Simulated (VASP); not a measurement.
# CoSi3 (Fm-3m) in VASP: single point with PBE

Aim: the single point of CoSi3 with PBE.

Program: VASP 6.6.1. These are calculated values, not measurements. Logs are shortened: lines on timing, memory, paths and dates and some standing lists are left out, and cuts for length are marked.

**1. The cell of the first run**

It takes space group Fm-3m (No. 225, cubic). The conventional cell has a = 5.902 Å, b = 5.902 Å, c = 5.902 Å, α = 90.00°, β = 90.00°, γ = 90.00°. Co (site symmetry m-3m) has 14 Si at 2.56 to 2.95 Å within 3.4 Å. Within 3.4 Å of Si (site symmetry -43m) lie 4 Co at 2.56 Å and 10 Si at 2.56 to 2.95 Å. Within 3.4 Å of Si (site symmetry m-3m) lie 8 Si at 2.56 Å and 6 Co at 2.95 Å.

The cell was generated, and may not be a known phase.

**2. Single point, PBE, collinear spin, ferromagnetic start**

INCAR reads:

```
PREC     = Accurate       # precision mode
ENCUT    = 600            # plane-wave cutoff, eV
EDIFF    = 1E-6           # SCF threshold, eV
ISMEAR   = 0              # smearing method
SIGMA    = 0.2            # smearing width, eV
LREAL    = F              # projectors in reciprocal space
LASPH    = T              # aspherical terms in the spheres
NELM     = 200            # most SCF steps
ALGO     = Normal         # electronic algorithm
ISIF     = 2              # what is computed and relaxed
LWAVE    = F              # write WAVECAR
LCHARG   = T              # write CHGCAR
ISPIN    = 2              # spin polarisation
MAGMOM   = 3 0 0 0        # initial moments
LORBIT   = 11             # projections on sites
LMAXMIX  = 4              # l up to which the mixer works
GGA      = PE             # functional
LELF     = T              # ELF
LVHAR    = T            
NBANDS   = 22             # bands
GGA_COMPAT= F
```

KPOINTS reads:

```
regular mesh
0
Gamma
  6 6 6
```

POSCAR reads:

```
CoSi3
1.0
    0.0000000000      2.9508265623      2.9508265623
    2.9508265623      0.0000000000      2.9508265623
    2.9508265623      2.9508265623      0.0000000000
Co Si
1 3
Direct
    0.0000000000      0.0000000000      0.0000000000
    0.7500000000      0.7500000000      0.7500000000
    0.2500000000      0.2500000000      0.2500000000
    0.5000000000      0.5000000000      0.5000000000
```

Potentials or basis: VASP PAW PBE potentials, release 64 (Co, Si).

On the command line:

```sh
$ cat potpaw_PBE.64/Co/POTCAR potpaw_PBE.64/Si/POTCAR > POTCAR
$ mpirun -np 1 vasp_std > vasp.out
```

OUTCAR:

```text
PREC = Accurate
   ENCUT = 600
   EDIFF = 1E-6
   ISMEAR = 0
   LREAL = F
   LASPH = T
   NELM = 200
   ISIF = 2
   ISPIN = 2
   LORBIT = 11
   GGA = PE

 ion  position               nearest neighbor table
   1  0.000  0.000  0.000-   2 2.56   2 2.56   2 2.56   2 2.56   3 2.56   3 2.56   3 2.56   3 2.56
                             4 2.95   4 2.95   4 2.95   4 2.95   4 2.95   4 2.95
   2  0.750  0.750  0.750-   4 2.56   4 2.56   4 2.56   1 2.56   4 2.56   1 2.56   1 2.56   1 2.56
                             3 2.95   3 2.95   3 2.95   3 2.95   3 2.95   3 2.95
   3  0.250  0.250  0.250-   1 2.56   1 2.56   1 2.56   1 2.56   4 2.56   4 2.56   4 2.56   4 2.56
                             2 2.95   2 2.95   2 2.95   2 2.95   2 2.95   2 2.95
   4  0.500  0.500  0.500-   3 2.56   3 2.56   3 2.56   2 2.56   3 2.56   2 2.56   2 2.56   2 2.56
                             1 2.95   1 2.95   1 2.95   1 2.95   1 2.95   1 2.95

  LATTYP: Found a face centered cubic cell.
 ALAT       =     5.9016531246

  Lattice vectors:

 A1 = (   0.0000000000,   2.9508265623,   2.9508265623)
 A2 = (   2.9508265623,   0.0000000000,   2.9508265623)
 A3 = (   2.9508265623,   2.9508265623,   0.0000000000)

Analysis of symmetry for initial positions (statically):
=====================================================================
 Subroutine PRICEL returns:
 Original cell was already a primitive cell.

 Routine SETGRP: Setting up the symmetry group for a
 face centered cubic supercell.

 Subroutine GETGRP returns: Found 48 space group operations
 (whereof 48 operations were pure point group operations)
 out of a pool of 48 trial point group operations.

The static configuration has the point symmetry O_h .

Analysis of symmetry for dynamics (positions and initial velocities):
=====================================================================
 Subroutine PRICEL returns:
 Original cell was already a primitive cell.

 Routine SETGRP: Setting up the symmetry group for a
 face centered cubic supercell.

 Subroutine GETGRP returns: Found 48 space group operations
 (whereof 48 operations were pure point group operations)
 out of a pool of 48 trial point group operations.

The dynamic configuration has the point symmetry O_h .

Analysis of structural, dynamic, and magnetic symmetry:
=====================================================================
 Subroutine PRICEL returns:
 Original cell was already a primitive cell.

 Routine SETGRP: Setting up the symmetry group for a
 face centered cubic supercell.

 Subroutine GETGRP returns: Found 48 space group operations
 (whereof 48 operations were pure point group operations)
 out of a pool of 48 trial point group operations.

The overall configuration has the point symmetry O_h .

 Subroutine INISYM returns: Found 48 space group operations
 (whereof 48 operations are pure point group operations),
 and found     1 'primitive' translations

----------------------------------------------------------------------------------------

                                     Primitive cell

  volume of cell :      51.3879

  direct lattice vectors                    reciprocal lattice vectors
     0.000000000  2.950826562  2.950826562    -0.169444049  0.169444049  0.169444049
     2.950826562  0.000000000  2.950826562     0.169444049 -0.169444049  0.169444049
     2.950826562  2.950826562  0.000000000     0.169444049  0.169444049 -0.169444049

  length of vectors
     4.173098945  4.173098945  4.173098945     0.293485702  0.293485702  0.293485702

  position of ions in fractional coordinates (direct lattice)
     0.000000000  0.000000000  0.000000000
     0.750000000  0.750000000  0.750000000
     0.250000000  0.250000000  0.250000000
     0.500000000  0.500000000  0.500000000

  ion indices of the primitive-cell ions
   primitive index   ion index
                 1           1
                 2           2
                 3           3
                 4           4

----------------------------------------------------------------------------------------

 KPOINTS: regular mesh

Automatic generation of k-mesh.
 Grid dimensions read from file:
 generate k-points for:    6    6    6

 Generating k-lattice:

  Cartesian coordinates                     Fractional coordinates (reciprocal lattice)
    -0.028240675  0.028240675  0.028240675     0.166666667  0.000000000  0.000000000
     0.028240675 -0.028240675  0.028240675     0.000000000  0.166666667  0.000000000
     0.028240675  0.028240675 -0.028240675     0.000000000  0.000000000  0.166666667

  Length of vectors
     0.048914284  0.048914284  0.048914284

  Shift w.r.t. Gamma in fractional coordinates (k-lattice)
     0.000000000  0.000000000  0.000000000

 Subroutine IBZKPT returns following result:
 ===========================================

 Found     16 irreducible k-points:

 Following reciprocal coordinates:
            Coordinates               Weight
  0.000000  0.000000  0.000000      1.000000
  0.166667  0.000000  0.000000      8.000000
  0.333333  0.000000  0.000000      8.000000
  0.500000  0.000000  0.000000      4.000000
  0.166667  0.166667  0.000000      6.000000
  0.333333  0.166667  0.000000     24.000000
[... 8 lines left out ...]
 -0.333333  0.333333  0.166667     24.000000
 -0.333333  0.500000  0.166667     12.000000
   k-points           NKPTS =     16   k-points in BZ     NKDIM =     16   number of bands    NBANDS=     22
   number of dos      NEDOS =    301   number of ions     NIONS =      4
   total plane-waves  NPLWV =  46656
   dimension x,y,z NGX =    36 NGY =   36 NGZ =   36
   dimension x,y,z NGXF=    72 NGYF=   72 NGZF=   72
   ions per type =               1   3
   NGX,Y,Z   is equivalent  to a cutoff of  14.34, 14.34, 14.34 a.u.
   NGXF,Y,Z  is equivalent  to a cutoff of  28.68, 28.68, 28.68 a.u.
 SYSTEM =  unknown system
   PREC   = accura    normal or accurate (medium, high low for compatibility)
   ISTART =      0    job   : 0-new  1-cont  2-samecut
   ICHARG =      2    charge: 1-file 2-atom 10-const
   ISPIN  =      2    spin polarized calculation?
   LNONCOLLINEAR =      F non collinear calculations
   LSORBIT =      F    spin-orbit coupling
   LASPH  =      T    aspherical Exc in radial PAW
   ENCUT  =  600.0 eV  44.10 Ry    6.64 a.u.   8.33  8.33  8.33*2*pi/ulx,y,z
   NELM   =    200;   NELMIN=  2; NELMDL= -5     # of ELM steps
   EDIFF  = 0.1E-05   stopping-criterion for ELM
   LREAL  =      F    real-space projection
[... 7 lines left out ...]
   TEBEG  =    0.0;   TEEND  =   0.0 temperature during run
   PSTRESS=    0.0 pullay stress
   NELECT =      21.0000    total number of electrons
   NUPDOWN=      -1.0000    fix difference up-down
   EMIN   =  10.00;   EMAX   =-10.00  energy-range for DOS
   EFERMI =   0.00;   METHOD = LEGACY
   ISMEAR =     0;   SIGMA  =   0.20  broadening in eV -4-tet -1-fermi 0-gaus
   EFERMI_NEDOS =   21; number of points for ismear=-14 and -15
   IALGO  =     38    algorithm
   IMIX   =      4    mixing-type and parameters
     AMIX     =   0.40;   BMIX     =  1.00
     AMIX_MAG =   1.60;   BMIX_MAG =  1.00
  volume/ion in A,a.u.               =      12.85        86.70
  Fermi-wavevector in a.u.,A,eV,Ry     =   1.214864  2.295760 20.080757  1.475894
  Thomas-Fermi vector in A             =   2.350270
   LORBIT       =     11    0 simple, 1 ext, 2 COOP (PROOUT), +10 PAW based schemes
   GGA     = PE    functional components
   LHFCALC =     F    Hartree Fock is set to
   AEXX    =    0.0000 exact exchange contribution
   IVDW    =     0    specifies the selected vdW correction
   LEPSILON=     F    determine dielectric tensor
   LRPA    =     F    only Hartree local field effects (RPA)
 spin polarized calculation
 Gauss-broadening in eV      SIGMA  =   0.20
  energy-cutoff  :      600.00
  volume of cell :       51.39
 maximum number of plane-waves:      1736
 NGX is ok and might be reduce to    36
   NGX = 17   NGY = 17   NGZ = 17

 number of electron      21.0000002 magnetization       0.0210828

 Free energy of the ion-electron system (eV)
  ---------------------------------------------------
  ext. energy  EPLUGINS =         0.00000000
  ---------------------------------------------------
  free energy    TOTEN  =       -22.23470146 eV

  energy without entropy =      -22.17954156  energy(sigma->0) =      -22.20712151

 E-fermi :  10.9432     XC(G=0): -11.8779

 val. band max:       10.9235974888   @ k =   0.3333   0.0000   0.0000
 cond. band min:      10.9528736477   @ k =   0.5000   0.3333   0.0000
 fundamental gap:      0.0292761589
 Fermi energy:        10.9431957688

 spin component 1

 k-point     1 :       0.0000    0.0000    0.0000
  band No.  band energies     occupation
      1      -3.3466      1.00000
      2       6.6476      1.00000
      3       6.6476      1.00000
      4       6.6476      1.00000
      5       8.1424      1.00000
      6       8.7750      1.00000
[... 373 lines left out ...]
      5       6.8349      1.00000
      6       8.6718      1.00000
[... 14 lines left out ...]
     21      21.3718      0.00000
     22      21.4534      0.00000
 Fermi energy:        10.9431957688

 spin component 2

 k-point     1 :       0.0000    0.0000    0.0000
  band No.  band energies     occupation
      1      -3.3464      1.00000
      2       6.6542      1.00000
      3       6.6542      1.00000
      4       6.6542      1.00000
      5       8.1429      1.00000
      6       8.7760      1.00000
[... 374 lines left out ...]
      6       8.6792      1.00000
[... 14 lines left out ...]
     21      21.3730      0.00000
     22      21.4542      0.00000

------------------------ aborting loop because EDIFF is reached ----------------------------------------

  FORCE on cell =-STRESS in cart. coord.  units (eV):
  Direction    XX          YY          ZZ          XY          YZ          ZX
  --------------------------------------------------------------------------------------
  -------------------------------------------------------------------------------------
  Total        0.0674082      0.0674082      0.0674082      0.0000000     -0.0000000      0.0000000
  in kB        2.1016591      2.1016591      2.1016591      0.0000000     -0.0000000      0.0000000
  external PRESSURE =       2.1016591 kB  Pullay stress =       0.0000000 kB

 VOLUME and BASIS-vectors are now :
 -----------------------------------------------------------------------------
  energy-cutoff  :      600.00
  volume of cell :       51.39
      direct lattice vectors                 reciprocal lattice vectors
     0.000000000  2.950826562  2.950826562    -0.169444049  0.169444049  0.169444049
     2.950826562  0.000000000  2.950826562     0.169444049 -0.169444049  0.169444049
     2.950826562  2.950826562  0.000000000     0.169444049  0.169444049 -0.169444049

 POSITION                                       TOTAL-FORCE (eV/Angst)
 -----------------------------------------------------------------------------------
      0.00000      0.00000      0.00000        -0.000000     -0.000000     -0.000000
      4.42624      4.42624      4.42624        -0.000000     -0.000000     -0.000000
      1.47541      1.47541      1.47541         0.000000      0.000000      0.000000
      2.95083      2.95083      2.95083        -0.000000     -0.000000     -0.000000
 -----------------------------------------------------------------------------------
    total drift:                               -0.000000      0.000000      0.000000

  FREE ENERGIE OF THE ION-ELECTRON SYSTEM (eV)
  ---------------------------------------------------
  free  energy   TOTEN  =       -22.2347014557 eV

  energy  without entropy=      -22.1795415562  energy(sigma->0) =      -22.20712151

 total charge

# of ion       s       p       d       tot
------------------------------------------
    1        0.409   0.440   7.427   8.276
    2        0.819   0.744   0.000   1.564
    3        0.819   0.744   0.000   1.564
    4        0.856   0.723   0.000   1.579
--------------------------------------------------
tot          2.903   2.652   7.427  12.983

 magnetization (x)

# of ion       s       p       d       tot
------------------------------------------
    1       -0.000  -0.000   0.022   0.021
    2        0.001  -0.000   0.000   0.000
    3        0.001  -0.000   0.000   0.000
    4       -0.000   0.001   0.000   0.000
--------------------------------------------------
tot          0.001  -0.000   0.022   0.022
```

Run time: 94 s. Hardware: 1 thread of Intel Xeon 8481C, shared host; peak memory 0.25 GiB.

What came out:

* Free energy: -22.2347 eV
* Pressure: 0.2 GPa
* Net moment: 0.02 μB per cell
* Site moments: Co +0.02; Si +0.00 μB
* Valence electrons inside the program's atomic spheres: Co 8.28; Si 1.56, 1.58 (each value once)

Levels at points of the mesh, in eV from the Fermi level:
Spin up:
```
           k point  band 9  band 10  band 11  band 12  band 13  band 14
(0.00, 0.00, 0.00)   -2.12    -2.12    -0.32     0.97     0.97     0.97
(0.50, 0.00, 0.00)   -1.90    -1.90     0.08     0.08     1.30     5.19
(0.50, 0.50, 0.00)   -1.61    -0.75    -0.08     4.36     4.36     5.50
```
Spin down:
| k point | band 7 | band 8 | band 9 | band 10 | band 11 | band 12 | band 13 | band 14 | band 15 | band 16 |
| --- | --- | --- | --- | --- | --- | --- | --- | --- | --- | --- |
| (0.00, 0.00, 0.00) | -2.17 | -2.17 | -2.11 | -2.11 | -0.32 | 0.99 | 0.99 | 0.99 | 2.13 | 2.13 |
| (0.50, 0.00, 0.00) | -2.31 | -2.31 | -1.89 | -1.89 | 0.10 | 0.10 | 1.32 | 5.19 | 5.45 | 5.45 |
| (0.50, 0.50, 0.00) | -1.89 | -1.89 | -1.60 | -0.73 | -0.05 | 4.36 | 4.36 | 5.50 | 5.50 | 6.25 |

Caveat: the moments typed at the start vanished in this run.
